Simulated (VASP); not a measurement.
# Si7O16 (a cell with a defect) in VASP: relaxation of the atoms with PBEsol

Aim: the relaxation of the atoms of Si7O16 (a cell with a defect) with PBEsol.

Program: VASP 6.6.1. These are calculated values, not measurements. Logs are shortened: lines on timing, memory, paths and dates and some standing lists are left out, and cuts for length are marked.

**1. The cell of the first run**

The cell holds a defect, 23 atoms: a = 5.872 Å, b = 5.872 Å, c = 5.318 Å, α = 90.00°, β = 90.00°, γ = 90.00°.

**2. Relaxation of the atoms, PBEsol**

File INCAR:

```
SYSTEM = Si7O16
PREC = Accurate
ENCUT = 520
EDIFF = 1E-6
ISMEAR = 0
SIGMA = 0.05
LREAL = Auto
LASPH = .True.
NELM = 100
ALGO = Normal
ISIF = 2
LWAVE = .False.
LCHARG = .False.
GGA = PS
IBRION = 2
NSW = 80
EDIFFG = -0.03
```

File KPOINTS:

```
regular mesh
0
Gamma
  2 2 2
  0 0 0
```

File POSCAR:

```
Si7O16
1.0
   -4.1520000000     -4.1520000000      0.0000000000
    4.1520000000     -4.1520000000      0.0000000000
    0.0000000000      0.0000000000      5.3180000000
Si O
7 16
Direct
    0.5000000000      0.5000000000      0.0000000000
    0.0000000000      0.5000000000      0.2500000000
    0.5000000000      0.5000000000      0.5000000000
    0.0000000000      0.5000000000      0.7500000000
    0.0000000000      0.0000000000      0.0000000000
    0.5000000000      0.0000000000      0.7500000000
    0.0000000000      0.0000000000      0.5000000000
    0.1920000000      0.5000000000      0.0000000000
    0.0000000000      0.1920000000      0.2500000000
    0.8080000000      0.5000000000      0.0000000000
    0.0000000000      0.8080000000      0.2500000000
    0.1920000000      0.5000000000      0.5000000000
    0.0000000000      0.1920000000      0.7500000000
    0.8080000000      0.5000000000      0.5000000000
    0.0000000000      0.8080000000      0.7500000000
    0.6920000000      0.0000000000      0.0000000000
    0.5000000000      0.6920000000      0.2500000000
    0.3080000000      0.0000000000      0.0000000000
    0.5000000000      0.3080000000      0.2500000000
    0.6920000000      0.0000000000      0.5000000000
    0.5000000000      0.6920000000      0.7500000000
    0.3080000000      0.0000000000      0.5000000000
    0.5000000000      0.3080000000      0.7500000000
```

Potentials or basis: VASP PAW PBE potentials, release 64 (Si, O).

Command:

```
$ cat potpaw_PBE.64/Si/POTCAR potpaw_PBE.64/O/POTCAR > POTCAR
$ mpirun -np 1 vasp_std > vasp.out
```

OUTCAR:

```text
SYSTEM = Si7O16
   PREC = Accurate
   ENCUT = 520
   EDIFF = 1E-6
   ISMEAR = 0
   LREAL = Auto
   LASPH = .True.
   NELM = 100
   ISIF = 2
   GGA = PS
   IBRION = 2
   NSW = 80
   EDIFFG = -0.03

 ion  position               nearest neighbor table
   1  0.500  0.500  0.000-  17 1.74  19 1.74  21 1.74  23 1.74   8 1.81  10 1.81   3 2.66   3 2.66

   2  0.000  0.500  0.250-   8 1.74  10 1.74  12 1.74  14 1.74   9 1.81  11 1.81   4 2.66   4 2.66

   3  0.500  0.500  0.500-  17 1.74  19 1.74  21 1.74  23 1.74  12 1.81  14 1.81   1 2.66   1 2.66

   4  0.000  0.500  0.750-   8 1.74  10 1.74  12 1.74  14 1.74  13 1.81  15 1.81   2 2.66   2 2.66

   5  0.000  0.000  0.000-   9 1.74  11 1.74  13 1.74  15 1.74  16 1.81  18 1.81   7 2.66   7 2.66

   6  0.500  0.000  0.750-  16 1.74  18 1.74  20 1.74  22 1.74  21 1.81  23 1.81
   7  0.000  0.000  0.500-   9 1.74  11 1.74  13 1.74  15 1.74  20 1.81  22 1.81   5 2.66   5 2.66

   8  0.192  0.500  0.000-   2 1.74   4 1.74   1 1.81
   9  0.000  0.192  0.250-   5 1.74   7 1.74   2 1.81
  10  0.808  0.500  0.000-   2 1.74   4 1.74   1 1.81
  11  0.000  0.808  0.250-   5 1.74   7 1.74   2 1.81
  12  0.192  0.500  0.500-   2 1.74   4 1.74   3 1.81
  13  0.000  0.192  0.750-   5 1.74   7 1.74   4 1.81
  14  0.808  0.500  0.500-   2 1.74   4 1.74   3 1.81
  15  0.000  0.808  0.750-   5 1.74   7 1.74   4 1.81
  16  0.692  0.000  0.000-   6 1.74   5 1.81
  17  0.500  0.692  0.250-   1 1.74   3 1.74
  18  0.308  0.000  0.000-   6 1.74   5 1.81
  19  0.500  0.308  0.250-   1 1.74   3 1.74
  20  0.692  0.000  0.500-   6 1.74   7 1.81
  21  0.500  0.692  0.750-   1 1.74   3 1.74   6 1.81
  22  0.308  0.000  0.500-   6 1.74   7 1.81
  23  0.500  0.308  0.750-   1 1.74   3 1.74   6 1.81

  LATTYP: Found a simple tetragonal cell.
 ALAT       =     5.8718147110
 C/A-ratio  =     0.9056825295

  Lattice vectors:

 A1 = (  -4.1520000000,  -4.1520000000,   0.0000000000)
 A2 = (   4.1520000000,  -4.1520000000,   0.0000000000)
 A3 = (   0.0000000000,   0.0000000000,   5.3180000000)

Analysis of symmetry for initial positions (statically):
=====================================================================
 Subroutine PRICEL returns:
 Original cell was already a primitive cell.

 Routine SETGRP: Setting up the symmetry group for a
 simple tetragonal supercell.

 Subroutine GETGRP returns: Found  8 space group operations
 (whereof  4 operations were pure point group operations)
 out of a pool of 16 trial point group operations.

The static configuration has the point symmetry C_2v.
 The point group associated with its full space group is D_2h.

Analysis of symmetry for dynamics (positions and initial velocities):
=====================================================================
 Subroutine PRICEL returns:
 Original cell was already a primitive cell.

[... 141 lines left out ...]
   POTIM  = 0.5000    time-step for ionic-motion
   TEBEG  =    0.0;   TEEND  =   0.0 temperature during run
   PSTRESS=    0.0 pullay stress
   NELECT =     124.0000    total number of electrons
   NUPDOWN=      -1.0000    fix difference up-down
   EMIN   =  10.00;   EMAX   =-10.00  energy-range for DOS
   EFERMI =   0.00;   METHOD = LEGACY
   ISMEAR =     0;   SIGMA  =   0.05  broadening in eV -4-tet -1-fermi 0-gaus
   EFERMI_NEDOS =   21; number of points for ismear=-14 and -15
   IALGO  =     38    algorithm
   IMIX   =      4    mixing-type and parameters
     AMIX     =   0.40;   BMIX     =  1.00
     AMIX_MAG =   1.60;   BMIX_MAG =  1.00
  volume/ion in A,a.u.               =       7.97        53.80
  Fermi-wavevector in a.u.,A,eV,Ry     =   1.436981  2.715501 28.094869  2.064915
  Thomas-Fermi vector in A             =   2.556109
   LORBIT       =      0    0 simple, 1 ext, 2 COOP (PROOUT), +10 PAW based schemes
   GGA     = PS    functional components
   LHFCALC =     F    Hartree Fock is set to
   AEXX    =    0.0000 exact exchange contribution
   IVDW    =     0    specifies the selected vdW correction
   LEPSILON=     F    determine dielectric tensor
   LRPA    =     F    only Hartree local field effects (RPA)
 conjugate gradient relaxation of ions
 non-spin polarized calculation
 Gauss-broadening in eV      SIGMA  =   0.05
  energy-cutoff  :      520.00
  volume of cell :      183.36
 maximum number of plane-waves:      4960
 NGX is ok and might be reduce to    48

--------------------------------------- Ionic step        1  -------------------------------------------

 number of electron     123.9999960 magnetization

 Free energy of the ion-electron system (eV)
  ---------------------------------------------------
  ext. energy  EPLUGINS =         0.00000000
  ---------------------------------------------------
  free energy    TOTEN  =      -174.69950548 eV

  energy without entropy =     -174.66942864  energy(sigma->0) =     -174.68446706

------------------------ aborting loop because EDIFF is reached ----------------------------------------

  FORCE on cell =-STRESS in cart. coord.  units (eV):
  Direction    XX          YY          ZZ          XY          YZ          ZX
  --------------------------------------------------------------------------------------
  -------------------------------------------------------------------------------------
  Total        9.1909064      9.1909064      9.3916375     -1.9446058      0.0000000      0.0000000
  in kB       80.3111615     80.3111615     82.0651723    -16.9921820      0.0000000      0.0000000
  external PRESSURE =      80.8958318 kB  Pullay stress =       0.0000000 kB
[... 152 lines left out ...]
  FREE ENERGIE OF THE ION-ELECTRON SYSTEM (eV)
  ---------------------------------------------------
  free  energy   TOTEN  =      -175.1499421923 eV

  energy  without entropy=     -175.1256060520  energy(sigma->0) =     -175.13777412

[... ionic steps 4 to 7 ...]

--------------------------------------- Ionic step        8  -------------------------------------------

 number of electron     123.9999933 magnetization

------------------------ aborting loop because EDIFF is reached ----------------------------------------
[... 109 lines left out ...]
--------------------------------------- Ionic step       10  -------------------------------------------

 number of electron     123.9999930 magnetization

 Free energy of the ion-electron system (eV)
  ---------------------------------------------------
  ext. energy  EPLUGINS =         0.00000000
  ---------------------------------------------------
  free energy    TOTEN  =      -175.27268411 eV

  energy without entropy =     -175.24940350  energy(sigma->0) =     -175.26104381

 E-fermi :   6.4559     XC(G=0): -12.3032

 val. band max:        6.4499240921   @ k =   0.0000   0.0000   0.5000
 cond. band min:       6.4601296619   @ k =   0.5000   0.5000   0.0000
 fundamental gap:      0.0102055698
 Fermi energy:         6.4559492055

 k-point     1 :       0.0000    0.0000    0.0000
  band No.  band energies     occupation
      1     -15.6196      2.00000
      2     -13.9507      2.00000
      3     -13.3252      2.00000
      4     -13.0407      2.00000
      5     -12.8752      2.00000
      6     -12.5204      2.00000
[... 655 lines left out ...]
  FREE ENERGIE OF THE ION-ELECTRON SYSTEM (eV)
  ---------------------------------------------------
  free  energy   TOTEN  =      -175.2726841112 eV

  energy  without entropy=     -175.2494035019  energy(sigma->0) =     -175.26104381

 reached required accuracy - stopping structural energy minimisation
```

OSZICAR:

```text
N       E                     dE             d eps       ncg     rms          rms(c)
DAV:   1     0.707733737396E+03    0.70773E+03   -0.70780E+04  1184   0.164E+03
DAV:   2    -0.147769352320E+03   -0.85550E+03   -0.84190E+03  1432   0.357E+02
DAV:   3    -0.186654740872E+03   -0.38885E+02   -0.38527E+02  1344   0.806E+01
DAV:   4    -0.187208781457E+03   -0.55404E+00   -0.55155E+00  1360   0.103E+01
[... 103 lines left out ...]
DAV:   2    -0.175273078168E+03   -0.45956E-03   -0.28845E-03  1330   0.206E-01    0.206E-01
DAV:   3    -0.175272692665E+03    0.38550E-03   -0.11354E-03  1454   0.103E-01    0.348E-02
DAV:   4    -0.175272688348E+03    0.43179E-05   -0.53775E-05  1342   0.347E-02    0.194E-02
DAV:   5    -0.175272684982E+03    0.33653E-05   -0.14766E-05  1346   0.213E-02    0.103E-02
DAV:   6    -0.175272684111E+03    0.87100E-06   -0.40615E-06  1240   0.101E-02
  10 F= -.17527268E+03 E0= -.17526104E+03  d E =-.219242E-03
```

Wall time 21 min (1 thread of Oxide Virtual Turin-like, shared host); peak memory 0.29 GiB.

What came out:

| Quantity | Value |
| --- | --- |
| Free energy | -175.2727 eV |
| Energy gained by relaxing | 24.9 meV/atom |
| Ionic steps | 10 |
| Pressure after relaxing | 10.2 GPa |
| Largest force after relaxing | 0.018 eV/Å |
| Band gap on the k mesh | zero (bands 62 and 63 overlap by 0.29 eV) |

Forces in eV/Å, atoms in the order of the input:
```
Si   0.000  0.000  0.002
Si   0.000  0.000  0.000
Si   0.000  0.000 -0.002
Si   0.000  0.000  0.000
Si   0.000  0.000 -0.010
Si   0.000  0.000  0.000
Si   0.000  0.000  0.010
O    0.002  0.002 -0.003
O   -0.001  0.001  0.000
O   -0.002 -0.002 -0.003
O    0.001 -0.001  0.000
O    0.002  0.002  0.003
O    0.009 -0.009  0.000
O   -0.002 -0.002  0.003
O   -0.009  0.009  0.000
O   -0.004 -0.004  0.001
O    0.013 -0.013  0.000
O    0.004  0.004  0.001
O   -0.013  0.013  0.000
O   -0.004 -0.004 -0.001
O   -0.001  0.001  0.000
O    0.004  0.004 -0.001
O    0.001 -0.001  0.000
```

The path:
```tsv
step	energy change (eV)	largest force (eV/Å)	pressure (GPa)
1	0.0000	1.8338	8.09
2	-0.4350	1.4966	9.06
3	-0.4504	1.1315	8.71
4	-0.5214	0.7474	10.14
5	-0.5481	0.4595	9.57
6	-0.5694	0.2872	10.40
7	-0.5712	0.1320	10.20
8	-0.5728	0.0690	10.26
9	-0.5730	0.0395	10.24
10	-0.5732	0.0183	10.21
```

Final structure:
```
Si O
1.0
    -4.15200   -4.15200    0.00000
     4.15200   -4.15200    0.00000
     0.00000    0.00000    5.31800
Si O
7 16
Cartesian
  0.0000 -4.1520 5.3128
  2.0760 -2.0760 1.3295
  0.0000 -4.1520 2.6642
  2.0760 -2.0760 3.9885
  0.0000 0.0000 0.0138
  -2.0760 -2.0760 3.9885
  0.0000 0.0000 2.6452
  1.2703 -2.8817 5.3088
  0.8166 -0.8166 1.3295
  -1.2703 -5.4223 5.3088
  3.3354 -3.3354 1.3295
  1.2703 -2.8817 2.6682
  -3.3273 -4.9767 3.9885
  -1.2703 -5.4223 2.6682
  -0.8247 -7.4793 3.9885
  1.2197 -7.0843 5.2330
  0.7697 -4.9217 1.3295
  -1.2197 -1.2197 5.2330
  -0.7697 -3.3823 1.3295
  -2.9323 -2.9323 2.7440
  0.8072 -4.9592 3.9885
  -1.2197 -1.2197 2.7440
  -0.8072 -3.3448 3.9885
```

Caveat: the k points lie up to 0.59 Å⁻¹ apart; the PAW data sets were made with another functional, which shifts forces and pressure a little.
